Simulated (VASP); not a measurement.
## AlFe: single point with PBE

AlFe:

```
Al Fe
1.0
     2.91000    0.00000    0.00000
     0.00000    2.91000    0.00000
     0.00000    0.00000    5.82000
Al Fe
2 2
Direct
  0.00000 0.00000 0.00000
  0.00000 0.00000 0.50000
  0.50000 0.50000 0.25000
  0.50000 0.50000 0.75000
```

- Program: VASP 6.6.1
- Task: single point
- Functional: PBE
- Potentials or basis: VASP PAW PBE potentials, release 64 (Al, Fe)
- Cutoff: 520 eV
- k mesh: 10 × 10 × 5
- Occupations: fermi-dirac, width 0.1 eV
- Spin: collinear spin, antiferromagnetic start
- Starting moments: [0.0, 0.0, 3.0, -3.0] μB
- Dipole correction: no
- Further INCAR settings: ALGO = Normal; EDIFF = 1e-06; NBANDS = 23

```yaml
Pressure: -5.6 GPa
Band_gap_on_the_k_mesh: zero (filled and empty bands overlap)
Net_moment: 0.00 μB per cell
Site_moments: Al +0.00; Fe +0.73, -0.73 μB
Valence_electrons_inside_the_program's_atomic_spheres: Al 0.82; Fe 7.34
```

Stress tensor (GPa, compression positive):
```
-6.14  0.00  0.00
 0.00 -6.14  0.00
 0.00  0.00 -4.41
```

Levels at points of the mesh, in eV from the Fermi level:
Spin up:
```
           k point  band 9  band 10  band 11  band 12  band 13  band 14
(0.00, 0.00, 0.00)   -0.34     0.12     0.12     0.47     1.06     6.13
(0.50, 0.00, 0.00)   -0.96    -0.86    -0.45     0.26     0.53     1.18
(0.50, 0.50, 0.00)   -0.70     0.37     0.68     0.99     2.92     2.93
```
Spin down:
```csv
k point,band 7,band 8,band 9,band 10,band 11,band 12,band 13,band 14,band 15,band 16
"(0.00, 0.00, 0.00)",-1.08,-1.08,-0.34,0.12,0.12,0.47,1.06,6.13,6.13,6.13
"(0.50, 0.00, 0.00)",-1.59,-1.19,-0.96,-0.86,-0.45,0.26,0.53,1.18,3.23,4.02
"(0.50, 0.50, 0.00)",-2.11,-0.70,-0.70,0.37,0.68,0.99,2.92,2.93,2.93,3.23
```

Wall time 110 s on 1 thread of Intel Xeon 8481C, on a shared host, peak memory 0.26 GiB.

Caveat: the cell stands under tension; the antiferromagnetic order is the one typed at the start, and another may lie lower.
